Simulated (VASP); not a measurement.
# TiRh (P4/mmm) in VASP: relaxation of cell and atoms with LDA

Aim: the relaxation of cell and atoms of TiRh with LDA.

Everything below comes from runs of VASP 6.6.1. Logs are shortened: lines on timing, memory, paths and dates and some standing lists are left out, and cuts for length are marked.

### 1 The cell of the first run

The structure is tetragonal, space group P4/mmm (No. 123). The conventional cell has a = 2.988 Å, b = 2.988 Å, c = 3.350 Å, α = 90.00°, β = 90.00°, γ = 90.00°. Within 3.6 Å of Ti (site symmetry 4/mmm) lie 8 Rh at 2.70 Å and 6 Ti at 2.99 to 3.35 Å. Within 3.6 Å of Rh (site symmetry 4/mmm) lie 8 Ti at 2.70 Å and 6 Rh at 2.99 to 3.35 Å.

### 2 Relaxation of cell and atoms, LDA

Input file INCAR:

```
ALGO = Normal ; EDIFF = 1E-7
EDIFFG = -0.01 ; ENCUT = 500
GGA = CA ; GGA_COMPAT = F
IBRION = 2 ; ISIF = 3
ISMEAR = 0 ; LASPH = T
LCHARG = F ; LREAL = F
LWAVE = F ; NELM = 120
NELMIN = 4 ; NSW = 80
PREC = Accurate ; SIGMA = 0.05
```

Input file KPOINTS:

```
k-points
0
Gamma
  7 7 6
```

Input file POSCAR:

```
TiRh
1.0
    2.9880000000      0.0000000000      0.0000000000
    0.0000000000      2.9880000000      0.0000000000
    0.0000000000      0.0000000000      3.3500000000
Ti Rh
1 1
Direct
    0.5000000000      0.5000000000      0.5000000000
    0.0000000000      0.0000000000      0.0000000000
```

Potentials or basis: VASP PAW LDA potentials, release 64 (Ti_sv, Rh_pv).

Command:

```console
$ cat potpaw_LDA.64/Ti_sv/POTCAR potpaw_LDA.64/Rh_pv/POTCAR > POTCAR
$ mpirun -np 1 vasp_std > vasp.out
```

OUTCAR:

```text
EDIFF = 1E-7
   EDIFFG = -0.01
   ENCUT = 500
   GGA = CA
   IBRION = 2
   ISIF = 3
   ISMEAR = 0
   LASPH = T
   LREAL = F
   NELM = 120
   NELMIN = 4
   NSW = 80
   PREC = Accurate

 ion  position               nearest neighbor table
   1  0.500  0.500  0.500-   2 2.70   2 2.70   2 2.70   2 2.70   2 2.70   2 2.70   2 2.70   2 2.70

   2  0.000  0.000  0.000-   1 2.70   1 2.70   1 2.70   1 2.70   1 2.70   1 2.70   1 2.70   1 2.70

  LATTYP: Found a simple tetragonal cell.
 ALAT       =     2.9880000000
 C/A-ratio  =     1.1211512718

  Lattice vectors:

 A1 = (   2.9880000000,   0.0000000000,   0.0000000000)
 A2 = (   0.0000000000,   2.9880000000,   0.0000000000)
 A3 = (   0.0000000000,   0.0000000000,   3.3500000000)

Analysis of symmetry for initial positions (statically):
=====================================================================
 Subroutine PRICEL returns:
 Original cell was already a primitive cell.

 Routine SETGRP: Setting up the symmetry group for a
 simple tetragonal supercell.

 Subroutine GETGRP returns: Found 16 space group operations
 (whereof 16 operations were pure point group operations)
 out of a pool of 16 trial point group operations.

The static configuration has the point symmetry D_4h.

Analysis of symmetry for dynamics (positions and initial velocities):
=====================================================================
 Subroutine PRICEL returns:
 Original cell was already a primitive cell.

 Routine SETGRP: Setting up the symmetry group for a
 simple tetragonal supercell.

 Subroutine GETGRP returns: Found 16 space group operations
 (whereof 16 operations were pure point group operations)
 out of a pool of 16 trial point group operations.

The dynamic configuration has the point symmetry D_4h.

 Subroutine INISYM returns: Found 16 space group operations
 (whereof 16 operations are pure point group operations),
 and found     1 'primitive' translations

----------------------------------------------------------------------------------------

                                     Primitive cell

  volume of cell :      29.9093

  direct lattice vectors                    reciprocal lattice vectors
     2.988000000  0.000000000  0.000000000     0.334672021  0.000000000  0.000000000
     0.000000000  2.988000000  0.000000000     0.000000000  0.334672021  0.000000000
     0.000000000  0.000000000  3.350000000     0.000000000  0.000000000  0.298507463

  length of vectors
     2.988000000  2.988000000  3.350000000     0.334672021  0.334672021  0.298507463

  position of ions in fractional coordinates (direct lattice)
     0.500000000  0.500000000  0.500000000
     0.000000000  0.000000000  0.000000000

  ion indices of the primitive-cell ions
   primitive index   ion index
                 1           1
                 2           2

----------------------------------------------------------------------------------------

 KPOINTS: k-points

Automatic generation of k-mesh.
 Grid dimensions read from file:
 generate k-points for:    7    7    6

 Generating k-lattice:

  Cartesian coordinates                     Fractional coordinates (reciprocal lattice)
     0.047810289  0.000000000  0.000000000     0.142857143  0.000000000  0.000000000
     0.000000000  0.047810289  0.000000000     0.000000000  0.142857143  0.000000000
     0.000000000  0.000000000  0.049751244     0.000000000  0.000000000  0.166666667

  Length of vectors
     0.047810289  0.047810289  0.049751244

  Shift w.r.t. Gamma in fractional coordinates (k-lattice)
     0.000000000  0.000000000  0.000000000

 Subroutine IBZKPT returns following result:
 ===========================================

 Found     40 irreducible k-points:

 Following reciprocal coordinates:
            Coordinates               Weight
  0.000000  0.000000  0.000000      1.000000
  0.142857  0.000000  0.000000      4.000000
  0.285714  0.000000  0.000000      4.000000
  0.428571  0.000000  0.000000      4.000000
  0.142857  0.142857  0.000000      4.000000
  0.285714  0.142857  0.000000      8.000000
[... 16 lines left out ...]
  0.285714  0.000000  0.333333      8.000000
  0.428571  0.000000  0.333333      8.000000
 [... further k-points ...]
   k-points           NKPTS =     40   k-points in BZ     NKDIM =     40   number of bands    NBANDS=     17
   number of dos      NEDOS =    301   number of ions     NIONS =      2
   total plane-waves  NPLWV =  13824
   dimension x,y,z NGX =    24 NGY =   24 NGZ =   24
   dimension x,y,z NGXF=    48 NGYF=   48 NGZF=   48
   ions per type =               1   1
   NGX,Y,Z   is equivalent  to a cutoff of  13.35, 13.35, 11.91 a.u.
   NGXF,Y,Z  is equivalent  to a cutoff of  26.71, 26.71, 23.82 a.u.
 SYSTEM =  unknown system
   PREC   = accura    normal or accurate (medium, high low for compatibility)
   ISTART =      0    job   : 0-new  1-cont  2-samecut
   ICHARG =      2    charge: 1-file 2-atom 10-const
   ISPIN  =      1    spin polarized calculation?
   LNONCOLLINEAR =      F non collinear calculations
   LSORBIT =      F    spin-orbit coupling
   LASPH  =      T    aspherical Exc in radial PAW
   ENCUT  =  500.0 eV  36.75 Ry    6.06 a.u.   5.45  5.45  6.11*2*pi/ulx,y,z
   NELM   =    120;   NELMIN=  4; NELMDL= -5     # of ELM steps
   EDIFF  = 0.1E-06   stopping-criterion for ELM
   LREAL  =      F    real-space projection
   EDIFFG = -.1E-01   stopping-criterion for IOM
   NSW    =     80    number of steps for IOM
   IBRION =      2    ionic relax: 0-MD 1-quasi-New 2-CG
   NFREE  =      1    steps in history (QN), initial steepest desc. (CG)
   ISIF   =      3    stress and relaxation
   ISYM   =      2    0-nonsym 1-usesym 2-fastsym
   POTIM  = 0.5000    time-step for ionic-motion
   TEBEG  =    0.0;   TEEND  =   0.0 temperature during run
   PSTRESS=    0.0 pullay stress
   NELECT =      27.0000    total number of electrons
   NUPDOWN=      -1.0000    fix difference up-down
   EMIN   =  10.00;   EMAX   =-10.00  energy-range for DOS
   EFERMI =   0.00;   METHOD = LEGACY
   ISMEAR =     0;   SIGMA  =   0.05  broadening in eV -4-tet -1-fermi 0-gaus
   EFERMI_NEDOS =   21; number of points for ismear=-14 and -15
   IALGO  =     38    algorithm
   IMIX   =      4    mixing-type and parameters
     AMIX     =   0.40;   BMIX     =  1.00
     AMIX_MAG =   1.60;   BMIX_MAG =  1.00
  volume/ion in A,a.u.               =      14.95       100.92
  Fermi-wavevector in a.u.,A,eV,Ry     =   1.582198  2.989920 34.060139  2.503350
  Thomas-Fermi vector in A             =   2.682157
   LORBIT       =      0    0 simple, 1 ext, 2 COOP (PROOUT), +10 PAW based schemes
   GGA     = CA    functional components
   LHFCALC =     F    Hartree Fock is set to
   AEXX    =    0.0000 exact exchange contribution
   IVDW    =     0    specifies the selected vdW correction
   LEPSILON=     F    determine dielectric tensor
   LRPA    =     F    only Hartree local field effects (RPA)
 conjugate gradient relaxation of ions
 non-spin polarized calculation
 Gauss-broadening in eV      SIGMA  =   0.05
  energy-cutoff  :      500.00
  volume of cell :       29.91
 maximum number of plane-waves:       774
 NGX is ok and might be reduce to    24

--------------------------------------- Ionic step        1  -------------------------------------------

 number of electron      26.9999984 magnetization

 Free energy of the ion-electron system (eV)
  ---------------------------------------------------
  ext. energy  EPLUGINS =         0.00000000
  ---------------------------------------------------
  free energy    TOTEN  =       -18.67912542 eV

  energy without entropy =      -18.67510681  energy(sigma->0) =      -18.67711612

------------------------ aborting loop because EDIFF is reached ----------------------------------------

  FORCE on cell =-STRESS in cart. coord.  units (eV):
  Direction    XX          YY          ZZ          XY          YZ          ZX
  --------------------------------------------------------------------------------------
  -------------------------------------------------------------------------------------
  Total       -2.1573844     -2.1573844     -2.2663154      0.0000000      0.0000000     -0.0000000
  in kB     -115.5665421   -115.5665421   -121.4017457      0.0000000      0.0000000     -0.0000000
  external PRESSURE =    -117.5116100 kB  Pullay stress =       0.0000000 kB
[... 201 lines left out ...]
  energy  without entropy=      -18.7425399400  energy(sigma->0) =      -18.74455828

--------------------------------------- Ionic step        7  -------------------------------------------

 number of electron      27.0000012 magnetization

 Free energy of the ion-electron system (eV)
  ---------------------------------------------------
  ext. energy  EPLUGINS =         0.00000000
  ---------------------------------------------------
  free energy    TOTEN  =       -18.74660669 eV

  energy without entropy =      -18.74254220  energy(sigma->0) =      -18.74457445

 E-fermi :  11.4280     XC(G=0): -13.5179

 val. band max:       11.4247135588   @ k =   0.2857   0.0000   0.1667
 cond. band min:      11.4559707973   @ k =   0.4286   0.4286   0.3333
 fundamental gap:      0.0312572385
 Fermi energy:        11.4280234228

 k-point     1 :       0.0000    0.0000    0.0000
  band No.  band energies     occupation
      1     -45.2792      2.00000
      2     -35.2988      2.00000
      3     -35.2462      2.00000
      4     -35.2462      2.00000
      5     -21.8654      2.00000
      6     -21.7194      2.00000
[... 9 lines left out ...]
     16      14.1243      0.00000
     17      14.2417      0.00000
[... 443 lines left out ...]
      1     -45.2350      2.00000
      2     -35.4059      2.00000
      3     -35.3199      2.00000
      4     -35.2266      2.00000
      5     -22.0420      2.00000
      6     -21.9214      2.00000
[... 9 lines left out ...]
     16      12.6899      0.00000
     17      13.6644      0.00000

 [... further k-points ...]

------------------------ aborting loop because EDIFF is reached ----------------------------------------

  FORCE on cell =-STRESS in cart. coord.  units (eV):
  Direction    XX          YY          ZZ          XY          YZ          ZX
  --------------------------------------------------------------------------------------
  -------------------------------------------------------------------------------------
  Total       -0.0124859     -0.0124859      0.0096263      0.0000000      0.0000000      0.0000000
  in kB       -0.7102310     -0.7102310      0.5475701      0.0000000      0.0000000      0.0000000
  external PRESSURE =      -0.2909640 kB  Pullay stress =       0.0000000 kB
[... 17 lines left out ...]
  FREE ENERGIE OF THE ION-ELECTRON SYSTEM (eV)
  ---------------------------------------------------
  free  energy   TOTEN  =       -18.7466066879 eV

  energy  without entropy=      -18.7425422027  energy(sigma->0) =      -18.74457445

 reached required accuracy - stopping structural energy minimisation
```

It used 58 s of CPU time on 1 thread of Intel Xeon 8481C, on a shared host.

Results:

| Quantity | Value |
| --- | --- |
| Free energy | -18.7466 eV |
| Relaxed volume | 14.08 Å³/atom |
| Relaxed cell | a = 2.930 Å, b = 2.930 Å, c = 3.282 Å, α = 90.00°, β = 90.00°, γ = 90.00° |
| Space group after relaxing (to 0.1 Å) | P4/mmm (No. 123) |
| Energy gained by relaxing | 33.7 meV/atom |
| Ionic steps | 7 |
| Pressure after relaxing | 0.0 GPa |
| Band gap on the k mesh | zero (an odd number of electrons rules out a gap without spin polarisation) |

Step by step:
```csv
step,energy change (eV),largest force (eV/Å),pressure (GPa),volume (Å³)
1,0.0000,0.0000,-11.75,29.91
2,0.1572,0.0000,28.63,25.41
3,-0.0674,0.0000,-0.42,28.22
4,-0.0675,0.0000,-0.07,28.17
5,-0.0675,0.0000,0.21,28.14
6,-0.0675,0.0000,-0.27,28.20
7,-0.0675,0.0000,-0.03,28.17
```

Final structure:
```
Ti Rh
1.0
     2.92952    0.00000    0.00000
     0.00000    2.92952    0.00000
     0.00000    0.00000    3.28199
Ti Rh
1 1
Cartesian
  1.4648 1.4648 1.6410
  0.0000 0.0000 0.0000
```

Levels at points of the mesh, in eV from the Fermi level:
```tsv
k point	band 10	band 11	band 12	band 13	band 14	band 15	band 16	band 17
(0.00, 0.00, 0.00)	-5.53	-2.66	-2.66	-1.91	0.30	1.26	2.70	2.81
(0.00, 0.00, 0.50)	-3.98	-2.44	-2.44	-1.46	-1.44	-0.44	0.75	0.75
```

LDA usually gives volumes a few per cent too small. Zero-point motion and thermal expansion aren't in these numbers.

The gap in the log of VASP goes by the Fermi energy; the results here count the filled bands.